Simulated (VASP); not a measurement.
# BeGeSb2 (Pmn2_1) in VASP: single point with r2SCAN+rVV10

Aim: the single point of BeGeSb2 with r2SCAN+rVV10.

Program: VASP 6.6.1. These are calculated values, not measurements. Logs are shortened: lines on timing, memory, paths and dates and some standing lists are left out, and cuts for length are marked.

## (1) The cell of the first run

The structure is orthorhombic, space group Pmn2_1 (No. 31). Conventional cell: a = 4.137 Å, b = 7.137 Å, c = 6.804 Å, α = 90.00°, β = 90.00°, γ = 90.00°. Within 3.2 Å of Be (site symmetry m) lie 4 Sb at 2.43 to 2.45 Å. Ge (site symmetry m) has 4 Sb at 2.61 to 2.69 Å within 3.4 Å. Sb (site symmetry m) has 3 Be at 2.43 to 2.44 Å and 1 Ge at 2.61 Å within 3.2 Å. Within 3.2 Å of Sb (site symmetry m) lie 1 Be at 2.45 Å and 3 Ge at 2.66 to 2.69 Å.

## (2) Single point, r2SCAN+rVV10

POSCAR reads:

```
BeGeSb2
1.0
    4.1373838053      0.0000000000      0.0000000000
    0.0000000000      7.1369444607      0.0000000000
    0.0000000000      0.0000000000      6.8042819110
Be Ge Sb
2 2 4
Direct
    0.0000000000      0.0661497845     -0.0066771315
    0.5000000000      0.9338502155      0.4933228685
    0.5000000000      0.6011148358      0.0073047378
    0.0000000000      0.3988851642      0.5073047378
    0.0000000000      0.0540404184      0.6369848558
    0.5000000000      0.6100292829      0.6123875380
    0.5000000000      0.9459595816      0.1369848558
    0.0000000000      0.3899707171      0.1123875380
```

INCAR.step1 reads:

```
PREC = Accurate
ENCUT = 660
ISMEAR = -1
SIGMA = 0.03
LREAL = False
LASPH = True
NELM = 120
NBANDS = 36
GGA = PE
ALGO = Normal
EDIFF = 1E-5
LWAVE = True
LCHARG = False
GGA_COMPAT = False
```

INCAR.step2 reads:

```
PREC = Accurate
ENCUT = 660
EDIFF = 1E-6
ISMEAR = -1
SIGMA = 0.03
LREAL = False
LASPH = True
NELM = 120
ALGO = Normal
ISIF = 2
LWAVE = False
LCHARG = False
METAGGA = R2SCAN
LMIXTAU = True
LUSE_VDW = True
IVDW_NL = 2
BPARAM = 11.95
CPARAM = 0.0093
NBANDS = 36
ISTART = 1
GGA_COMPAT = False
```

KPOINTS reads:

```
regular mesh
0
Gamma
  8 4 4
```

Potentials or basis: VASP PAW PBE potentials, release 64 (Be, Ge_d, Sb).

Run with:

```bash
cat potpaw_PBE.64/Be/POTCAR potpaw_PBE.64/Ge_d/POTCAR potpaw_PBE.64/Sb/POTCAR > POTCAR
cp INCAR.step1 INCAR
mpirun -np 1 vasp_std > vasp.out
cp INCAR.step2 INCAR
mpirun -np 1 vasp_std > vasp.out
```

OUTCAR:

```text
PREC = Accurate
   ENCUT = 660
   EDIFF = 1E-6
   ISMEAR = -1
   LREAL = False
   LASPH = True
   NELM = 120
   ISIF = 2
   METAGGA = R2SCAN
   IVDW_NL = 2
   BPARAM = 11.95
   ISTART = 1

 ion  position               nearest neighbor table
   1  0.000  0.066  0.993-   5 2.43   7 2.44   7 2.44   8 2.45
   2  0.500  0.934  0.493-   7 2.43   5 2.44   5 2.44   6 2.45
   3  0.500  0.601  0.007-   7 2.61   8 2.66   8 2.66   6 2.69
   4  0.000  0.399  0.507-   5 2.61   6 2.66   6 2.66   8 2.69
   5  0.000  0.054  0.637-   1 2.43   2 2.44   2 2.44   4 2.61
   6  0.500  0.610  0.612-   2 2.45   4 2.66   4 2.66   3 2.69
   7  0.500  0.946  0.137-   2 2.43   1 2.44   1 2.44   3 2.61
   8  0.000  0.390  0.112-   1 2.45   3 2.66   3 2.66   4 2.69

  LATTYP: Found a simple orthorhombic cell.
 ALAT       =     4.1373838053
 B/A-ratio  =     1.6445856201
 C/A-ratio  =     1.7249897028

  Lattice vectors:

 A1 = (  -4.1373838053,   0.0000000000,   0.0000000000)
 A2 = (   0.0000000000,   0.0000000000,   6.8042819110)
 A3 = (   0.0000000000,   7.1369444607,   0.0000000000)

Analysis of symmetry for initial positions (statically):
=====================================================================
 Subroutine PRICEL returns:
 Original cell was already a primitive cell.

 Routine SETGRP: Setting up the symmetry group for a
 simple orthorhombic supercell.

 Subroutine GETGRP returns: Found  4 space group operations
 (whereof  2 operations were pure point group operations)
 out of a pool of  8 trial point group operations.

The static configuration has the point symmetry C_1h.
 The point group associated with its full space group is C_2v.

Analysis of symmetry for dynamics (positions and initial velocities):
=====================================================================
 Subroutine PRICEL returns:
 Original cell was already a primitive cell.

 Routine SETGRP: Setting up the symmetry group for a
 simple orthorhombic supercell.

 Subroutine GETGRP returns: Found  4 space group operations
 (whereof  2 operations were pure point group operations)
 out of a pool of  8 trial point group operations.

The dynamic configuration has the point symmetry C_1h.
 The point group associated with its full space group is C_2v.

 Subroutine INISYM returns: Found  4 space group operations
 (whereof  2 operations are pure point group operations),
 and found     1 'primitive' translations
[... 111 lines left out ...]
   IBRION =     -1    ionic relax: 0-MD 1-quasi-New 2-CG
   NFREE  =      0    steps in history (QN), initial steepest desc. (CG)
   ISIF   =      2    stress and relaxation
   ISYM   =      2    0-nonsym 1-usesym 2-fastsym
   POTIM  = 0.5000    time-step for ionic-motion
   TEBEG  =    0.0;   TEEND  =   0.0 temperature during run
   PSTRESS=    0.0 pullay stress
   NELECT =      52.0000    total number of electrons
   NUPDOWN=      -1.0000    fix difference up-down
   EMIN   =  10.00;   EMAX   =-10.00  energy-range for DOS
   EFERMI =   0.00;   METHOD = LEGACY
   ISMEAR =    -1;   SIGMA  =   0.03  broadening in eV -4-tet -1-fermi 0-gaus
   EFERMI_NEDOS =   21; number of points for ismear=-14 and -15
   IALGO  =     38    algorithm
   IMIX   =      4    mixing-type and parameters
     AMIX     =   0.40;   BMIX     =  1.00
     AMIX_MAG =   1.60;   BMIX_MAG =  1.00
  volume/ion in A,a.u.               =      25.11       169.48
  Fermi-wavevector in a.u.,A,eV,Ry     =   1.043284  1.971521 14.809140  1.088441
  Thomas-Fermi vector in A             =   2.177986
   LORBIT       =      0    0 simple, 1 ext, 2 COOP (PROOUT), +10 PAW based schemes
   METAGGA = R2SCAN    functional components
   LHFCALC =     F    Hartree Fock is set to
   AEXX    =    0.0000 exact exchange contribution
   IVDW_NL    =     2    kernel type
   BPARAM     =11.9500
   IVDW    =     0    specifies the selected vdW correction
   LEPSILON=     F    determine dielectric tensor
   LRPA    =     F    only Hartree local field effects (RPA)
 non-spin polarized calculation
  energy-cutoff  :      660.00
  volume of cell :      200.92
 maximum number of plane-waves:      7770
 NGX is ok and might be reduce to    36
   NGX = 17   NGY = 29   NGZ = 29

 number of electron      52.0000003 magnetization

 Free energy of the ion-electron system (eV)
  ---------------------------------------------------
  ext. energy  EPLUGINS =         0.00000000
  ---------------------------------------------------
  free energy    TOTEN  =      -137.08841596 eV

  energy without entropy =     -137.08555536  energy(sigma->0) =     -137.08698566

 E-fermi :   5.4428     XC(G=0):  -9.8057

 val. band max:        5.4141139753   @ k =   0.0000   0.0000   0.5000
 cond. band min:       5.4815697654   @ k =   0.5000   0.5000   0.2500
 fundamental gap:      0.0674557900
 Fermi energy:         5.4427577791

 k-point     1 :       0.0000    0.0000    0.0000
  band No.  band energies     occupation
      1     -20.4057      2.00000
      2     -20.4031      2.00000
      3     -20.4021      2.00000
      4     -20.3995      2.00000
      5     -20.3737      2.00000
      6     -20.3732      2.00000
[... 925 lines left out ...]
     35       9.9323      0.00000
     36      10.8302      0.00000

 [... further k-points ...]

------------------------ aborting loop because EDIFF is reached ----------------------------------------

  FORCE on cell =-STRESS in cart. coord.  units (eV):
  Direction    XX          YY          ZZ          XY          YZ          ZX
  --------------------------------------------------------------------------------------
  -------------------------------------------------------------------------------------
  Total        0.3205143      0.3748132      0.5557622      0.0000000      0.0000000      0.0000000
  in kB        2.5558629      2.9888560      4.4317902      0.0000000      0.0000000      0.0000000
  external PRESSURE =       3.3255030 kB  Pullay stress =       0.0000000 kB

 VOLUME and BASIS-vectors are now :
 -----------------------------------------------------------------------------
  energy-cutoff  :      660.00
  volume of cell :      200.92
      direct lattice vectors                 reciprocal lattice vectors
     4.137383805  0.000000000  0.000000000     0.241698631  0.000000000  0.000000000
     0.000000000  7.136944461  0.000000000     0.000000000  0.140115985  0.000000000
     0.000000000  0.000000000  6.804281911     0.000000000  0.000000000  0.146966280

 POSITION                                       TOTAL-FORCE (eV/Angst)
 -----------------------------------------------------------------------------------
      0.00000      0.47211      6.75885         0.000000     -0.005710      0.019736
      2.06869      6.66484      3.35671         0.000000      0.005710      0.019736
      2.06869      4.29012      0.04970         0.000000      0.008757      0.002393
      0.00000      2.84682      3.45184         0.000000     -0.008757      0.002393
      0.00000      0.38568      4.33422         0.000000     -0.014827     -0.022876
      2.06869      4.35375      4.16686         0.000000      0.023906      0.000746
      2.06869      6.75126      0.93208         0.000000      0.014827     -0.022876
      0.00000      2.78320      0.76472         0.000000     -0.023906      0.000746
 -----------------------------------------------------------------------------------
    total drift:                                0.000000     -0.000000      0.005845

  FREE ENERGIE OF THE ION-ELECTRON SYSTEM (eV)
  ---------------------------------------------------
  free  energy   TOTEN  =      -137.0884159615 eV

  energy  without entropy=     -137.0855553595  energy(sigma->0) =     -137.08698566
```

OSZICAR.step1:

```text
N       E                     dE             d eps       ncg     rms          rms(c)
DAV:   1     0.488621926823E+03    0.48862E+03   -0.24599E+04  3996   0.242E+03
DAV:   2     0.453808130516E+02   -0.44324E+03   -0.42424E+03  3468   0.705E+02
DAV:   3    -0.289308421707E+02   -0.74312E+02   -0.72984E+02  3704   0.166E+02
DAV:   4    -0.332362304856E+02   -0.43054E+01   -0.42775E+01  4028   0.469E+01
DAV:   5    -0.333405959556E+02   -0.10437E+00   -0.10423E+00  3948   0.807E+00    0.735E+00
DAV:   6    -0.323720804800E+02    0.96852E+00   -0.12393E+00  3916   0.543E+00    0.414E+00
DAV:   7    -0.322435379120E+02    0.12854E+00   -0.11972E+00  4288   0.380E+00    0.123E+00
DAV:   8    -0.322405534380E+02    0.29845E-02   -0.18001E-01  3756   0.196E+00    0.759E-01
DAV:   9    -0.322424868907E+02   -0.19335E-02   -0.18614E-02  3692   0.641E-01    0.244E-01
DAV:  10    -0.322424043464E+02    0.82544E-04   -0.48046E-03  3652   0.348E-01    0.637E-02
DAV:  11    -0.322426509635E+02   -0.24662E-03   -0.13916E-03  3576   0.148E-01    0.459E-02
DAV:  12    -0.322426360853E+02    0.14878E-04   -0.16553E-04  3412   0.637E-02    0.184E-02
DAV:  13    -0.322426633969E+02   -0.27312E-04   -0.52778E-05  3140   0.310E-02    0.117E-02
DAV:  14    -0.322426590953E+02    0.43016E-05   -0.74656E-06  2304   0.125E-02
   1 F= -.32242659E+02 E0= -.32241100E+02  d E =-.311897E-02
```

Run time: 26 min. Hardware: 1 thread of Intel Xeon 8259CL, shared host; peak memory 1.1 GiB.

Results:

| Property | Result |
| --- | --- |
| Free energy | -137.0884 eV |
| Pressure | 0.3 GPa |
| Largest force | 0.027 eV/Å |
| Band gap on the k mesh | zero (bands 26 and 27 overlap by 0.19 eV) |

Forces on the atoms (eV/Å):
```
Be   0.000 -0.006  0.020
Be   0.000  0.006  0.020
Ge   0.000  0.009  0.002
Ge   0.000 -0.009  0.002
Sb   0.000 -0.015 -0.023
Sb   0.000  0.024  0.001
Sb   0.000  0.015 -0.023
Sb   0.000 -0.024  0.001
```

Stress tensor (GPa, compression positive):
```
0.26 0.00 0.00
0.00 0.30 0.00
0.00 0.00 0.44
```

Caveat: semilocal functionals underestimate gaps, and a narrow one can read as zero; the PAW data sets were made with another functional, which shifts forces and pressure a little; spin-orbit coupling is left out, which moves the levels of the heavy elements.

The gap in the log of VASP goes by the Fermi energy; the results here count the filled bands.